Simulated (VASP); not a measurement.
# Si (P6_3/mmc) in VASP: a series of runs

Runs on Si. Level: r2SCAN. Tasks: single point.

Program: VASP 6.6.1. These are calculated values, not measurements. Logs are shortened: lines on timing, memory, paths and dates and some standing lists are left out, and cuts for length are marked.

### Step 1. The cell of the first run

The structure is hexagonal, space group P6_3/mmc (No. 194). Conventional cell: a = 3.753 Å, b = 3.753 Å, c = 6.203 Å, α = 90.00°, β = 90.00°, γ = 120.00°. Within 3.0 Å of Si (site symmetry 3m) lie 4 Si at 2.30 to 2.32 Å.

### Step 2. Single point, r2SCAN

Input file POSCAR:

```
Si
1.0
    3.7531078500      0.0000000000      0.0000000000
   -1.8765539250      3.2502863004      0.0000000000
    0.0000000000      0.0000000000      6.2033465838
Si
4
Direct
    0.3333333333      0.6666666667      0.0630100000
    0.6666666667      0.3333333333      0.5630100000
    0.3333333333      0.6666666667      0.4369900000
    0.6666666667      0.3333333333      0.9369900000
```

Input file INCAR.step1:

```
SYSTEM = Si
PREC = Accurate
ENCUT = 520
ISMEAR = -1
SIGMA = 0.15
LREAL = .False.
LASPH = .True.
NELM = 100
NBANDS = 16
GGA = PE
ALGO = Normal
EDIFF = 1E-4
LWAVE = .True.
LCHARG = .False.
```

Input file INCAR.step2:

```
SYSTEM = Si
PREC = Accurate
ENCUT = 520
EDIFF = 1E-7
ISMEAR = -1
SIGMA = 0.15
LREAL = .False.
LASPH = .True.
NELM = 100
ALGO = Normal
ISIF = 2
LWAVE = .False.
LCHARG = .False.
METAGGA = R2SCAN
LMIXTAU = .True.
NBANDS = 16
ISTART = 1
```

Input file KPOINTS:

```
Automatic mesh
0
Gamma
  7 7 4
  0 0 0
```

Potentials or basis: VASP PAW PBE potentials, release 64 (Si).

Started as:

```bash
cat potpaw_PBE.64/Si/POTCAR > POTCAR
cp INCAR.step1 INCAR
mpirun -np 1 vasp_std > vasp.out
cp INCAR.step2 INCAR
mpirun -np 1 vasp_std > vasp.out
```

OUTCAR:

```text
SYSTEM = Si
   PREC = Accurate
   ENCUT = 520
   EDIFF = 1E-7
   ISMEAR = -1
   LREAL = .False.
   LASPH = .True.
   NELM = 100
   ISIF = 2
   METAGGA = R2SCAN
   ISTART = 1

 ion  position               nearest neighbor table
   1  0.333  0.667  0.063-   4 2.30   4 2.30   4 2.30   3 2.32
   2  0.667  0.333  0.563-   3 2.30   3 2.30   3 2.30   4 2.32
   3  0.333  0.667  0.437-   2 2.30   2 2.30   2 2.30   1 2.32
   4  0.667  0.333  0.937-   1 2.30   1 2.30   1 2.30   2 2.32

  LATTYP: Found a hexagonal cell.
 ALAT       =     3.7531078500
 C/A-ratio  =     1.6528559348

  Lattice vectors:

 A1 = (   3.7531078500,   0.0000000000,   0.0000000000)
 A2 = (  -1.8765539250,   3.2502863004,   0.0000000000)
 A3 = (   0.0000000000,   0.0000000000,   6.2033465838)

Analysis of symmetry for initial positions (statically):
=====================================================================
 Subroutine PRICEL returns:
 Original cell was already a primitive cell.

 Routine SETGRP: Setting up the symmetry group for a
 hexagonal supercell.

 Subroutine GETGRP returns: Found 24 space group operations
 (whereof 12 operations were pure point group operations)
 out of a pool of 24 trial point group operations.

The static configuration has the point symmetry D_3d.
 The point group associated with its full space group is D_6h.

Analysis of symmetry for dynamics (positions and initial velocities):
=====================================================================
 Subroutine PRICEL returns:
 Original cell was already a primitive cell.

 Routine SETGRP: Setting up the symmetry group for a
 hexagonal supercell.

 Subroutine GETGRP returns: Found 24 space group operations
 (whereof 12 operations were pure point group operations)
 out of a pool of 24 trial point group operations.

The dynamic configuration has the point symmetry D_3d.
 The point group associated with its full space group is D_6h.

 Subroutine INISYM returns: Found 24 space group operations
 (whereof 12 operations are pure point group operations),
 and found     1 'primitive' translations

----------------------------------------------------------------------------------------

                                     Primitive cell

  volume of cell :      75.6726

  direct lattice vectors                    reciprocal lattice vectors
     3.753107850  0.000000000  0.000000000     0.266445847  0.153832602  0.000000000
    -1.876553925  3.250286300  0.000000000     0.000000000  0.307665205  0.000000000
     0.000000000  0.000000000  6.203346584     0.000000000  0.000000000  0.161203310

  length of vectors
     3.753107850  3.753107468  6.203346584     0.307665173  0.307665205  0.161203310

  position of ions in fractional coordinates (direct lattice)
     0.333333333  0.666666667  0.063010000
     0.666666667  0.333333333  0.563010000
     0.333333333  0.666666667  0.436990000
     0.666666667  0.333333333  0.936990000

  ion indices of the primitive-cell ions
   primitive index   ion index
                 1           1
                 2           2
                 3           3
                 4           4

----------------------------------------------------------------------------------------

 KPOINTS: Automatic mesh

Automatic generation of k-mesh.
 Grid dimensions read from file:
 generate k-points for:    7    7    4

 Generating k-lattice:

  Cartesian coordinates                     Fractional coordinates (reciprocal lattice)
     0.038063692  0.021976086  0.000000000     0.142857143 -0.000000000  0.000000000
     0.000000000  0.043952172  0.000000000     0.000000000  0.142857143  0.000000000
     0.000000000  0.000000000  0.040300827     0.000000000  0.000000000  0.250000000

  Length of vectors
     0.043952168  0.043952172  0.040300827

  Shift w.r.t. Gamma in fractional coordinates (k-lattice)
     0.000000000  0.000000000  0.000000000

 Subroutine IBZKPT returns following result:
 ===========================================

 Found     24 irreducible k-points:

 Following reciprocal coordinates:
            Coordinates               Weight
  0.000000  0.000000  0.000000      1.000000
  0.142857  0.000000  0.000000      6.000000
  0.285714  0.000000  0.000000      6.000000
  0.428571  0.000000  0.000000      6.000000
  0.142857  0.142857  0.000000      6.000000
  0.285714  0.142857  0.000000     12.000000
[... 16 lines left out ...]
  0.428571  0.142857  0.500000      6.000000
  0.285714  0.285714  0.500000      6.000000
   k-points           NKPTS =     24   k-points in BZ     NKDIM =     24   number of bands    NBANDS=     16
   number of dos      NEDOS =    301   number of ions     NIONS =      4
   total plane-waves  NPLWV =  37632
   dimension x,y,z NGX =    28 NGY =   28 NGZ =   48
   dimension x,y,z NGXF=    56 NGYF=   56 NGZF=   96
   ions per type =               4
   NGX,Y,Z   is equivalent  to a cutoff of  12.40, 12.40, 12.86 a.u.
   NGXF,Y,Z  is equivalent  to a cutoff of  24.81, 24.81, 25.73 a.u.
 SYSTEM =  Si
   PREC   = accura    normal or accurate (medium, high low for compatibility)
   ISTART =      1    job   : 0-new  1-cont  2-samecut
   ICHARG =      0    charge: 1-file 2-atom 10-const
   ISPIN  =      1    spin polarized calculation?
   LNONCOLLINEAR =      F non collinear calculations
   LSORBIT =      F    spin-orbit coupling
   LASPH  =      T    aspherical Exc in radial PAW
   ENCUT  =  520.0 eV  38.22 Ry    6.18 a.u.   6.98  6.98 11.53*2*pi/ulx,y,z
   NELM   =    100;   NELMIN=  2; NELMDL=  0     # of ELM steps
   EDIFF  = 0.1E-06   stopping-criterion for ELM
   LREAL  =      F    real-space projection
   EDIFFG = 0.1E-05   stopping-criterion for IOM
   NSW    =      0    number of steps for IOM
   IBRION =     -1    ionic relax: 0-MD 1-quasi-New 2-CG
   NFREE  =      0    steps in history (QN), initial steepest desc. (CG)
   ISIF   =      2    stress and relaxation
   ISYM   =      2    0-nonsym 1-usesym 2-fastsym
   POTIM  = 0.5000    time-step for ionic-motion
   TEBEG  =    0.0;   TEEND  =   0.0 temperature during run
   PSTRESS=    0.0 pullay stress
   NELECT =      16.0000    total number of electrons
   NUPDOWN=      -1.0000    fix difference up-down
   EMIN   =  10.00;   EMAX   =-10.00  energy-range for DOS
   EFERMI =   0.00;   METHOD = LEGACY
   ISMEAR =    -1;   SIGMA  =   0.15  broadening in eV -4-tet -1-fermi 0-gaus
   EFERMI_NEDOS =   21; number of points for ismear=-14 and -15
   IALGO  =     38    algorithm
   IMIX   =      4    mixing-type and parameters
     AMIX     =   0.40;   BMIX     =  1.00
     AMIX_MAG =   1.60;   BMIX_MAG =  1.00
  volume/ion in A,a.u.               =      18.92       127.67
  Fermi-wavevector in a.u.,A,eV,Ry     =   0.975293  1.843037 12.941822  0.951197
  Thomas-Fermi vector in A             =   2.105821
   LORBIT       =      0    0 simple, 1 ext, 2 COOP (PROOUT), +10 PAW based schemes
   METAGGA = R2SCAN    functional components
   LHFCALC =     F    Hartree Fock is set to
   AEXX    =    0.0000 exact exchange contribution
   IVDW    =     0    specifies the selected vdW correction
   LEPSILON=     F    determine dielectric tensor
   LRPA    =     F    only Hartree local field effects (RPA)
 non-spin polarized calculation
  energy-cutoff  :      520.00
  volume of cell :       75.67
 maximum number of plane-waves:      2047
 NGX is ok and might be reduce to    28
   NGX = 13   NGY = 13   NGZ = 23

 number of electron      15.9999999 magnetization

 Free energy of the ion-electron system (eV)
  ---------------------------------------------------
  ext. energy  EPLUGINS =         0.00000000
  ---------------------------------------------------
  free energy    TOTEN  =       -34.94590027 eV

  energy without entropy =      -34.93653185  energy(sigma->0) =      -34.94121606

 E-fermi :   6.7875     XC(G=0): -10.0795

 val. band max:        6.6330592431   @ k =   0.0000   0.0000   0.0000
 cond. band min:       7.1785737391   @ k =   0.4286   0.0000   0.0000
 fundamental gap:      0.5455144960
 Fermi energy:         6.7874611405

 k-point     1 :       0.0000    0.0000    0.0000
  band No.  band energies     occupation
      1      -6.6259      2.00000
      2      -4.0599      2.00000
      3      -1.2458      2.00000
      4       4.9184      1.99999
      5       4.9184      1.99999
      6       6.2218      1.95497
[... 8 lines left out ...]
     15      11.5228      0.00000
     16      12.8318      0.00000

 k-point     2 :       0.1429    0.0000    0.0000
  band No.  band energies     occupation
      1      -6.3634      2.00000
      2      -3.7921      2.00000
      3      -1.0988      2.00000
      4       3.2908      2.00000
      5       4.4336      2.00000
      6       5.1318      1.99997
[... 8 lines left out ...]
     15      12.0995      0.00000
     16      12.5462      0.00000

 k-point     3 :       0.2857    0.0000    0.0000
  band No.  band energies     occupation
      1      -5.5989      2.00000
      2      -3.0075      2.00000
      3      -1.0214      2.00000
      4       1.3886      2.00000
      5       2.7323      2.00000
      6       3.6933      2.00000
[... 8 lines left out ...]
     15      13.4482      0.00000
     16      13.9927      0.00000

 k-point     4 :       0.4286    0.0000    0.0000
  band No.  band energies     occupation
      1      -4.4967      2.00000
      2      -2.1190      2.00000
      3      -1.8510      2.00000
      4       0.6752      2.00000
      5       1.3086      2.00000
      6       3.2577      2.00000
[... 8 lines left out ...]
     15      13.8441      0.00000
     16      15.3897      0.00000

 k-point     5 :       0.1429    0.1429    0.0000
  band No.  band energies     occupation
      1      -5.8481      2.00000
      2      -3.2643      2.00000
      3      -0.9488      2.00000
      4       1.9682      2.00000
      5       3.2954      2.00000
      6       3.5545      2.00000
[... 8 lines left out ...]
     15      12.0579      0.00000
     16      13.1790      0.00000

 k-point     6 :       0.2857    0.1429    0.0000
  band No.  band energies     occupation
      1      -4.8767      2.00000
      2      -2.2577      2.00000
      3      -1.5096      2.00000
      4       1.3156      2.00000
      5       1.5728      2.00000
      6       2.3745      2.00000
[... 8 lines left out ...]
     15      13.7613      0.00000
     16      14.3422      0.00000
[... 267 lines left out ...]
 k-point    21 :       0.1429    0.1429    0.5000
  band No.  band energies     occupation
      1      -4.9808      2.00000
      2      -4.9808      2.00000
      3       1.5302      2.00000
      4       1.5302      2.00000
      5       3.5055      2.00000
      6       3.5055      2.00000
[... 8 lines left out ...]
     15      12.8899      0.00000
     16      12.8899      0.00000

 k-point    22 :       0.2857    0.1429    0.5000
  band No.  band energies     occupation
      1      -4.0345      2.00000
      2      -4.0345      2.00000
      3      -0.0711      2.00000
      4      -0.0711      2.00000
      5       3.0413      2.00000
      6       3.0413      2.00000
[... 8 lines left out ...]
     15      13.3080      0.00000
     16      13.3080      0.00000

 k-point    23 :       0.4286    0.1429    0.5000
  band No.  band energies     occupation
      1      -3.2304      2.00000
      2      -3.2304      2.00000
      3      -1.2066      2.00000
      4      -1.2066      2.00000
      5       2.7298      2.00000
      6       2.7298      2.00000
[... 8 lines left out ...]
     15      15.7612      0.00000
     16      15.7612      0.00000

 k-point    24 :       0.2857    0.2857    0.5000
  band No.  band energies     occupation
      1      -3.0790      2.00000
      2      -3.0790      2.00000
      3      -1.0696      2.00000
      4      -1.0696      2.00000
      5       1.8560      2.00000
      6       1.8560      2.00000
[... 8 lines left out ...]
     15      13.0321      0.00000
     16      13.0321      0.00000

------------------------ aborting loop because EDIFF is reached ----------------------------------------

  FORCE on cell =-STRESS in cart. coord.  units (eV):
  Direction    XX          YY          ZZ          XY          YZ          ZX
  --------------------------------------------------------------------------------------
  -------------------------------------------------------------------------------------
  Total        3.1861967      3.1861959      3.2494853     -0.0000000     -0.0000000     -0.0000000
  in kB       67.4597087     67.4596904     68.7996850     -0.0000000     -0.0000000     -0.0000000
  external PRESSURE =      67.9063614 kB  Pullay stress =       0.0000000 kB

 VOLUME and BASIS-vectors are now :
 -----------------------------------------------------------------------------
  energy-cutoff  :      520.00
  volume of cell :       75.67
      direct lattice vectors                 reciprocal lattice vectors
     3.753107850  0.000000000  0.000000000     0.266445847  0.153832602  0.000000000
    -1.876553925  3.250286300  0.000000000     0.000000000  0.307665205  0.000000000
     0.000000000  0.000000000  6.203346584     0.000000000  0.000000000  0.161203310

 POSITION                                       TOTAL-FORCE (eV/Angst)
 -----------------------------------------------------------------------------------
     -0.00000      2.16686      0.39087        -0.000000     -0.000000      0.026704
      1.87655      1.08343      3.49255         0.000000      0.000000      0.026704
     -0.00000      2.16686      2.71080        -0.000000     -0.000000     -0.026704
      1.87655      1.08343      5.81247         0.000000      0.000000     -0.026704
 -----------------------------------------------------------------------------------
    total drift:                                0.000000     -0.000000      0.000000

  FREE ENERGIE OF THE ION-ELECTRON SYSTEM (eV)
  ---------------------------------------------------
  free  energy   TOTEN  =       -34.9459002715 eV

  energy  without entropy=      -34.9365318485  energy(sigma->0) =      -34.94121606
```

It took 73 s on 1 thread of AMD EPYC 9R45 (Zen 5), shared host; peak memory 0.16 GiB.

Results:

```
Free energy            : -34.9459 eV
Pressure               : 6.8 GPa
Largest force          : 0.027 eV/Å
Band gap on the k mesh : 0.55 eV, indirect (least direct gap 1.55 eV)
```

Forces in eV/Å, atoms in the order of the input:
```
Si   0.000  0.000  0.027
Si   0.000  0.000  0.027
Si   0.000  0.000 -0.027
Si   0.000  0.000 -0.027
```

Stress tensor (GPa, compression positive):
```
6.75 0.00 0.00
0.00 6.75 0.00
0.00 0.00 6.88
```

Levels at points of the mesh, in eV from the valence-band top:
| k point | band 6 | band 7 | band 8 | band 9 | band 10 | band 11 |
| --- | --- | --- | --- | --- | --- | --- |
| (0.00, 0.00, 0.00) | -0.41 | 0.00 | 0.00 | 1.55 | 2.12 | 2.12 |
| (0.00, 0.00, 0.50) | -1.05 | -1.05 | -1.05 | 2.32 | 2.32 | 3.19 |

Caveat: the PAW data sets were made with another functional, which shifts forces and pressure a little.

### Step 3. Single point, r2SCAN

This run uses another cell than the first one, of 19.32 Å³/atom, 1.021 times its volume.

Input file POSCAR:

```
Si
1.0
    3.7795390578      0.0000000000      0.0000000000
   -1.8897695289      3.2731763947      0.0000000000
    0.0000000000      0.0000000000      6.2470335625
Si
4
Direct
    0.3333333333      0.6666666667      0.0630100000
    0.6666666667      0.3333333333      0.5630100000
    0.3333333333      0.6666666667      0.4369900000
    0.6666666667      0.3333333333      0.9369900000
```

Input file INCAR.step1:

```
SYSTEM = Si
PREC = Accurate ; ENCUT = 520
ISMEAR = -1 ; SIGMA = 0.15
LREAL = .FALSE. ; LASPH = .TRUE.
NELM = 100 ; NBANDS = 16
GGA = PE ; ALGO = Normal
EDIFF = 1E-4 ; LWAVE = .TRUE.
LCHARG = .FALSE.
```

Input file INCAR.step2:

```
SYSTEM = Si
PREC = Accurate ; ENCUT = 520
EDIFF = 1E-6 ; ISMEAR = -1
SIGMA = 0.15 ; LREAL = .FALSE.
LASPH = .TRUE. ; NELM = 100
ALGO = Normal ; ISIF = 2
LWAVE = .FALSE. ; LCHARG = .FALSE.
METAGGA = R2SCAN ; LMIXTAU = .TRUE.
NBANDS = 16 ; ISTART = 1
```

Input file KPOINTS:

```
Automatic mesh
0
G
  7 7 4
  0 0 0
```

Potentials or basis: VASP PAW PBE potentials, release 64 (Si).

Started as:

```bash
cat potpaw_PBE.64/Si/POTCAR > POTCAR
cp INCAR.step1 INCAR
mpirun -np 1 vasp_std > vasp.out
cp INCAR.step2 INCAR
mpirun -np 1 vasp_std > vasp.out
```

It took 56 s on 1 thread of AMD EPYC 9R45 (Zen 5), shared host; peak memory 0.16 GiB.

It converged, with:

```
Free energy            : -35.0012 eV
Pressure               : 4.3 GPa
Largest force          : 0.016 eV/Å
Band gap on the k mesh : 0.59 eV, indirect (least direct gap 1.49 eV)
```

Forces on the atoms (eV/Å):
```
Si   0.000  0.000  0.016
Si   0.000  0.000  0.016
Si   0.000  0.000 -0.016
Si   0.000  0.000 -0.016
```

Stress tensor (GPa, compression positive):
```
4.23 0.00 0.00
0.00 4.23 0.00
0.00 0.00 4.34
```

Levels at points of the mesh, in eV from the valence-band top:
```tsv
k point	band 4	band 5	band 6	band 7	band 8	band 9	band 10	band 11	band 12	band 13
(0.00, 0.00, 0.00)	-1.68	-1.68	-0.40	0.00	0.00	1.49	2.14	2.14	2.61	4.49
(0.00, 0.00, 0.50)	-4.50	-1.03	-1.03	-1.03	-1.03	2.26	2.26	3.19	3.19	3.19
```

Caveat: the PAW data sets were made with another functional, which shifts forces and pressure a little. r2SCAN opens gaps a little over a GGA but as a rule still falls short of measured ones.

(Part 1 of 2 ends here.)
